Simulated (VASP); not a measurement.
# Ti11SbO24 (a cell with a defect) in VASP: single point with PBE

Aim: the single point of Ti11SbO24 (a cell with a defect) with PBE.

Program: VASP 6.6.1. These are calculated values, not measurements. Logs are shortened: lines on timing, memory, paths and dates and some standing lists are left out, and cuts for length are marked.

### Step 1. The cell of the first run

The cell holds a defect, 36 atoms: a = 6.494 Å, b = 6.494 Å, c = 8.872 Å, α = 90.00°, β = 90.00°, γ = 90.00°.

### Step 2. Single point, PBE

Contents of INCAR:

```
SYSTEM = Ti11SbO24
  PREC = Accurate
  ENCUT = 520
  EDIFF = 1E-6
  ISMEAR = -1
  SIGMA = 0.01
  LREAL = Auto
  LASPH = .TRUE.
  NELM = 80
  ALGO = Normal
  ISIF = 2
  LWAVE = .FALSE.
  LCHARG = .FALSE.
  GGA = PE
  NELECT = 280.0
  NBANDS = 164
```

Contents of KPOINTS:

```
Automatic mesh
0
G
  3 3 2
  0 0 0
```

Contents of POSCAR:

```
Ti11SbO24
1.0
    4.5922000000      4.5922000000      0.0000000000
   -4.5922000000      4.5922000000      0.0000000000
    0.0000000000      0.0000000000      8.8722000000
Sb Ti O
1 11 24
Direct
    0.0000000000      0.0000000000      0.0000000000
    0.0000000000      0.0000000000      0.3399080494
    0.0000000000      0.0000000000      0.6600919506
    0.5000000000      0.5000000000      0.0000000000
    0.5000000000      0.5000000000      0.3333172055
    0.5000000000      0.5000000000      0.6666827945
    0.5000000000      0.0000000000      0.1721088800
    0.5000000000      0.0000000000      0.5000000000
    0.5000000000      0.0000000000      0.8278911200
    0.0000000000      0.5000000000      0.1669549885
    0.0000000000      0.5000000000      0.5000000000
    0.0000000000      0.5000000000      0.8330450115
    0.3056440607      0.0000000000      0.0000000000
    0.3033749936      0.0000000000      0.3334465490
    0.3033749936      0.0000000000      0.6665534510
    0.8053741067      0.5000000000      0.0000000000
    0.8050492307      0.5000000000      0.3341448118
    0.8050492307      0.5000000000      0.6658551882
    0.5000000000      0.3036366989      0.1668051430
    0.5000000000      0.3031810662      0.5000000000
    0.5000000000      0.3036366989      0.8331948570
    0.0000000000      0.8027258081      0.1698184374
    0.0000000000      0.8054425080      0.5000000000
    0.0000000000      0.8027258081      0.8301815626
    0.6943559393      0.0000000000      0.0000000000
    0.6966250064      0.0000000000      0.3334465490
    0.6966250064      0.0000000000      0.6665534510
    0.1946258933      0.5000000000      0.0000000000
    0.1949507693      0.5000000000      0.3341448118
    0.1949507693      0.5000000000      0.6658551882
    0.5000000000      0.6963633011      0.1668051430
    0.5000000000      0.6968189338      0.5000000000
    0.5000000000      0.6963633011      0.8331948570
    0.0000000000      0.1972741919      0.1698184374
    0.0000000000      0.1945574920      0.5000000000
    0.0000000000      0.1972741919      0.8301815626
```

Potentials or basis: VASP PAW PBE potentials, release 64 (Sb, Ti_sv, O).

The run is started by

```
$ cat potpaw_PBE.64/Sb/POTCAR potpaw_PBE.64/Ti_sv/POTCAR potpaw_PBE.64/O/POTCAR > POTCAR
$ mpirun -np 1 vasp_std > vasp.out
```

OUTCAR:

```text
SYSTEM = Ti11SbO24
   PREC = Accurate
   ENCUT = 520
   EDIFF = 1E-6
   ISMEAR = -1
   LREAL = Auto
   LASPH = .TRUE.
   NELM = 80
   ISIF = 2
   GGA = PE
   NELECT = 280.0

 ion  position               nearest neighbor table
   1  0.000  0.000  0.000-  22 1.98  24 1.98  34 1.98  36 1.98  13 1.98  25 1.98   2 3.02   3 3.02

   2  0.000  0.000  0.340-  23 1.90  35 1.90  26 1.97  14 1.97  34 1.98  22 1.98   3 2.84   1 3.02

   3  0.000  0.000  0.660-  23 1.90  35 1.90  27 1.97  15 1.97  24 1.98  36 1.98   2 2.84   1 3.02

   4  0.500  0.500  0.000-  19 1.95  21 1.95  31 1.95  33 1.95  16 1.98  28 1.98
   5  0.500  0.500  0.333-  19 1.95  31 1.95  20 1.95  32 1.95  17 1.98  29 1.98
   6  0.500  0.500  0.667-  21 1.95  33 1.95  32 1.95  20 1.95  18 1.98  30 1.98
   7  0.500  0.000  0.172-  14 1.92  26 1.92  19 1.97  31 1.97  13 1.98  25 1.98   8 2.91
   8  0.500  0.000  0.500-  14 1.95  15 1.95  26 1.95  27 1.95  20 1.97  32 1.97   7 2.91   9 2.91

   9  0.500  0.000  0.828-  15 1.92  27 1.92  21 1.97  33 1.97  13 1.98  25 1.98   8 2.91
  10  0.000  0.500  0.167-  16 1.95  28 1.95  17 1.95  29 1.95  22 1.97  34 1.97
  11  0.000  0.500  0.500-  17 1.94  18 1.94  29 1.94  30 1.94  23 1.98  35 1.98
  12  0.000  0.500  0.833-  16 1.95  28 1.95  18 1.95  30 1.95  24 1.97  36 1.97
  13  0.306  0.000  0.000-   7 1.98   9 1.98   1 1.98
  14  0.303  0.000  0.333-   7 1.92   8 1.95   2 1.97
  15  0.303  0.000  0.667-   9 1.92   8 1.95   3 1.97
  16  0.805  0.500  0.000-  10 1.95  12 1.95   4 1.98
  17  0.805  0.500  0.334-  11 1.94  10 1.95   5 1.98
  18  0.805  0.500  0.666-  11 1.94  12 1.95   6 1.98
[... 16 lines left out ...]
  35  0.000  0.195  0.500-   2 1.90   3 1.90  11 1.98
  36  0.000  0.197  0.830-  12 1.97   1 1.98   3 1.98

  LATTYP: Found a simple tetragonal cell.
 ALAT       =     6.4943515211
 C/A-ratio  =     1.3661410183

  Lattice vectors:

 A1 = (   4.5922000000,   4.5922000000,   0.0000000000)
 A2 = (  -4.5922000000,   4.5922000000,   0.0000000000)
 A3 = (   0.0000000000,   0.0000000000,   8.8722000000)

Analysis of symmetry for initial positions (statically):
=====================================================================
 Subroutine PRICEL returns:
 Original cell was already a primitive cell.

 Routine SETGRP: Setting up the symmetry group for a
 simple tetragonal supercell.

 Subroutine GETGRP returns: Found  8 space group operations
 (whereof  8 operations were pure point group operations)
 out of a pool of 16 trial point group operations.

The static configuration has the point symmetry D_2h.

Analysis of symmetry for dynamics (positions and initial velocities):
=====================================================================
 Subroutine PRICEL returns:
 Original cell was already a primitive cell.

 Routine SETGRP: Setting up the symmetry group for a
 simple tetragonal supercell.

 Subroutine GETGRP returns: Found  8 space group operations
 (whereof  8 operations were pure point group operations)
 out of a pool of 16 trial point group operations.

The dynamic configuration has the point symmetry D_2h.

 Subroutine INISYM returns: Found  8 space group operations
 (whereof  8 operations are pure point group operations),
 and found     1 'primitive' translations

----------------------------------------------------------------------------------------

                                     Primitive cell

  volume of cell :     374.1992

  direct lattice vectors                    reciprocal lattice vectors
     4.592200000  4.592200000  0.000000000     0.108880275  0.108880275  0.000000000
    -4.592200000  4.592200000  0.000000000    -0.108880275  0.108880275  0.000000000
     0.000000000  0.000000000  8.872200000     0.000000000  0.000000000  0.112711616

  length of vectors
     6.494351521  6.494351521  8.872200000     0.153979962  0.153979962  0.112711616

  position of ions in fractional coordinates (direct lattice)
     0.000000000  0.000000000  0.000000000
     0.000000000  0.000000000  0.339908049
     0.000000000  0.000000000  0.660091951
     0.500000000  0.500000000  0.000000000
     0.500000000  0.500000000  0.333317206
     0.500000000  0.500000000  0.666682794
[... 28 lines left out ...]
     0.000000000  0.194557492  0.500000000
     0.000000000  0.197274192  0.830181563

  ion indices of the primitive-cell ions
   primitive index   ion index
                 1           1
                 2           2
                 3           3
                 4           4
                 5           5
                 6           6
[... 28 lines left out ...]
                35          35
                36          36

----------------------------------------------------------------------------------------

 KPOINTS: Automatic mesh

Automatic generation of k-mesh.
 Grid dimensions read from file:
 generate k-points for:    3    3    2

 Generating k-lattice:

  Cartesian coordinates                     Fractional coordinates (reciprocal lattice)
     0.036293425  0.036293425  0.000000000     0.333333333  0.000000000  0.000000000
    -0.036293425  0.036293425  0.000000000     0.000000000  0.333333333  0.000000000
     0.000000000  0.000000000  0.056355808     0.000000000  0.000000000  0.500000000

  Length of vectors
     0.051326654  0.051326654  0.056355808

  Shift w.r.t. Gamma in fractional coordinates (k-lattice)
     0.000000000  0.000000000  0.000000000

 Subroutine IBZKPT returns following result:
 ===========================================

 Found      8 irreducible k-points:

 Following reciprocal coordinates:
            Coordinates               Weight
  0.000000  0.000000  0.000000      1.000000
  0.333333  0.000000  0.000000      2.000000
  0.000000  0.333333  0.000000      2.000000
  0.333333  0.333333  0.000000      4.000000
  0.000000  0.000000  0.500000      1.000000
  0.333333  0.000000  0.500000      2.000000
  0.000000  0.333333  0.500000      2.000000
  0.333333  0.333333  0.500000      4.000000
   k-points           NKPTS =      8   k-points in BZ     NKDIM =      8   number of bands    NBANDS=    164
   number of dos      NEDOS =    301   number of ions     NIONS =     36
   total plane-waves  NPLWV = 161280
   dimension x,y,z NGX =    48 NGY =   48 NGZ =   70
   dimension x,y,z NGXF=    96 NGYF=   96 NGZF=  140
   ions per type =               1  11  24
   NGX,Y,Z   is equivalent  to a cutoff of  12.29, 12.29, 13.12 a.u.
   NGXF,Y,Z  is equivalent  to a cutoff of  24.57, 24.57, 26.23 a.u.
 SYSTEM =  Ti11SbO24
   PREC   = accura    normal or accurate (medium, high low for compatibility)
   ISTART =      0    job   : 0-new  1-cont  2-samecut
   ICHARG =      2    charge: 1-file 2-atom 10-const
   ISPIN  =      1    spin polarized calculation?
   LNONCOLLINEAR =      F non collinear calculations
   LSORBIT =      F    spin-orbit coupling
   LASPH  =      T    aspherical Exc in radial PAW
   ENCUT  =  520.0 eV  38.22 Ry    6.18 a.u.  12.08 12.08 16.50*2*pi/ulx,y,z
   NELM   =     80;   NELMIN=  2; NELMDL= -5     # of ELM steps
   EDIFF  = 0.1E-05   stopping-criterion for ELM
   LREAL  =      T    real-space projection
   EDIFFG = 0.1E-04   stopping-criterion for IOM
   NSW    =      0    number of steps for IOM
   IBRION =     -1    ionic relax: 0-MD 1-quasi-New 2-CG
   NFREE  =      0    steps in history (QN), initial steepest desc. (CG)
   ISIF   =      2    stress and relaxation
   ISYM   =      2    0-nonsym 1-usesym 2-fastsym
   POTIM  = 0.5000    time-step for ionic-motion
   TEBEG  =    0.0;   TEEND  =   0.0 temperature during run
   PSTRESS=    0.0 pullay stress
   NELECT =     280.0000    total number of electrons
   NUPDOWN=      -1.0000    fix difference up-down
   EMIN   =  10.00;   EMAX   =-10.00  energy-range for DOS
   EFERMI =   0.00;   METHOD = LEGACY
   ISMEAR =    -1;   SIGMA  =   0.01  broadening in eV -4-tet -1-fermi 0-gaus
   EFERMI_NEDOS =   21; number of points for ismear=-14 and -15
   IALGO  =     38    algorithm
   IMIX   =      4    mixing-type and parameters
     AMIX     =   0.40;   BMIX     =  1.00
     AMIX_MAG =   1.60;   BMIX_MAG =  1.00
  volume/ion in A,a.u.               =      10.39        70.15
  Fermi-wavevector in a.u.,A,eV,Ry     =   1.486255  2.808614 30.054626  2.208953
  Thomas-Fermi vector in A             =   2.599564
   LORBIT       =      0    0 simple, 1 ext, 2 COOP (PROOUT), +10 PAW based schemes
   GGA     = PE    functional components
   LHFCALC =     F    Hartree Fock is set to
   AEXX    =    0.0000 exact exchange contribution
   IVDW    =     0    specifies the selected vdW correction
   LEPSILON=     F    determine dielectric tensor
   LRPA    =     F    only Hartree local field effects (RPA)
 non-spin polarized calculation
  energy-cutoff  :      520.00
  volume of cell :      374.20
 maximum number of plane-waves:     10086
   NGX = 25   NGY = 25   NGZ = 33

 number of electron     279.9999957 magnetization

 Free energy of the ion-electron system (eV)
  ---------------------------------------------------
  ext. energy  EPLUGINS =         0.00000000
  ---------------------------------------------------
  free energy    TOTEN  =      -319.34685000 eV

  energy without entropy =     -319.34685000  energy(sigma->0) =     -319.34685000

 E-fermi :   5.4110     XC(G=0): -11.4201

 val. band max:        5.1405337878   @ k =   0.0000   0.0000   0.0000
 cond. band min:       6.7631048426   @ k =   0.0000   0.0000   0.0000
 fundamental gap:      1.6225710549
 Fermi energy:         5.4110182850

 k-point     1 :       0.0000    0.0000    0.0000
  band No.  band energies     occupation
      1     -51.9279      2.00000
      2     -51.8951      2.00000
      3     -51.7788      2.00000
      4     -51.7576      2.00000
      5     -51.7312      2.00000
      6     -51.7152      2.00000
[... 144 lines left out ...]
    151       7.7988      0.00000
    152       7.8176      0.00000

 k-point     2 :       0.3333    0.0000    0.0000
  band No.  band energies     occupation
      1     -51.9278      2.00000
      2     -51.8951      2.00000
      3     -51.7788      2.00000
      4     -51.7577      2.00000
      5     -51.7313      2.00000
      6     -51.7151      2.00000
[... 1074 lines left out ...]
    151       7.9127      0.00000
    152       7.9387      0.00000
 [bands above 152 left out]

------------------------ aborting loop because EDIFF is reached ----------------------------------------

  FORCE on cell =-STRESS in cart. coord.  units (eV):
  Direction    XX          YY          ZZ          XY          YZ          ZX
  --------------------------------------------------------------------------------------
  -------------------------------------------------------------------------------------
  Total        6.9823603      6.9823603     11.9827278     -1.6938032      0.0000000      0.0000000
  in kB       29.8957827     29.8957827     51.3054342     -7.2522142      0.0000000      0.0000000
  external PRESSURE =      37.0323332 kB  Pullay stress =       0.0000000 kB

 VOLUME and BASIS-vectors are now :
 -----------------------------------------------------------------------------
  energy-cutoff  :      520.00
  volume of cell :      374.20
      direct lattice vectors                 reciprocal lattice vectors
     4.592200000  4.592200000  0.000000000     0.108880275  0.108880275  0.000000000
    -4.592200000  4.592200000  0.000000000    -0.108880275  0.108880275  0.000000000
     0.000000000  0.000000000  8.872200000     0.000000000  0.000000000  0.112711616

 POSITION                                       TOTAL-FORCE (eV/Angst)
 -----------------------------------------------------------------------------------
      0.00000      0.00000      0.00000        -0.000000      0.000000     -0.000000
      0.00000      0.00000      3.01573        -0.000000      0.000000     -0.035038
      0.00000      0.00000      5.85647        -0.000000      0.000000      0.035038
      0.00000      4.59220      0.00000        -0.000000      0.000000     -0.000000
      0.00000      4.59220      2.95726        -0.000000      0.000000     -0.021054
      0.00000      4.59220      5.91494        -0.000000      0.000000      0.021054
[... 28 lines left out ...]
     -0.89345      0.89345      4.43610        -0.032006      0.032006     -0.000000
     -0.90592      0.90592      7.36554         0.001064     -0.001064      0.012273
 -----------------------------------------------------------------------------------
    total drift:                               -0.000000      0.000000     -0.000000

  FREE ENERGIE OF THE ION-ELECTRON SYSTEM (eV)
  ---------------------------------------------------
  free  energy   TOTEN  =      -319.3468500033 eV

  energy  without entropy=     -319.3468500033  energy(sigma->0) =     -319.34685000
```

Run time: 26 min. Hardware: 1 thread of Oxide Virtual Turin-like, shared host; peak memory 0.55 GiB.

Results:

```
Free energy   : -319.3469 eV
Largest force : 0.045 eV/Å
```

Forces on the atoms (eV/Å):
```
Sb   0.000  0.000  0.000
Ti   0.000  0.000 -0.035
Ti   0.000  0.000  0.035
Ti   0.000  0.000  0.000
Ti   0.000  0.000 -0.021
Ti   0.000  0.000  0.021
Ti   0.000  0.000 -0.019
Ti   0.000  0.000  0.000
Ti   0.000  0.000  0.019
Ti   0.000  0.000 -0.006
Ti   0.000  0.000  0.000
Ti   0.000  0.000  0.006
O   -0.020 -0.020  0.000
O   -0.021 -0.021  0.008
O   -0.021 -0.021 -0.008
O   -0.012 -0.012  0.000
O   -0.022 -0.022  0.004
O   -0.022 -0.022 -0.004
O    0.017 -0.017 -0.003
O    0.026 -0.026  0.000
O    0.017 -0.017  0.003
O   -0.001  0.001 -0.012
O    0.032 -0.032  0.000
O   -0.001  0.001  0.012
O    0.020  0.020  0.000
O    0.021  0.021  0.008
O    0.021  0.021 -0.008
O    0.012  0.012  0.000
O    0.022  0.022  0.004
O    0.022  0.022 -0.004
O   -0.017  0.017 -0.003
O   -0.026  0.026  0.000
O   -0.017  0.017  0.003
O    0.001 -0.001 -0.012
O   -0.032  0.032  0.000
O    0.001 -0.001  0.012
```

Caveat: the cell carries a net charge on a neutralising background, which shifts energy and pressure; the cell is charged against a uniform background, so pressure and absolute levels hang on convention; spin-orbit coupling is left out, which moves the levels of the heavy elements.
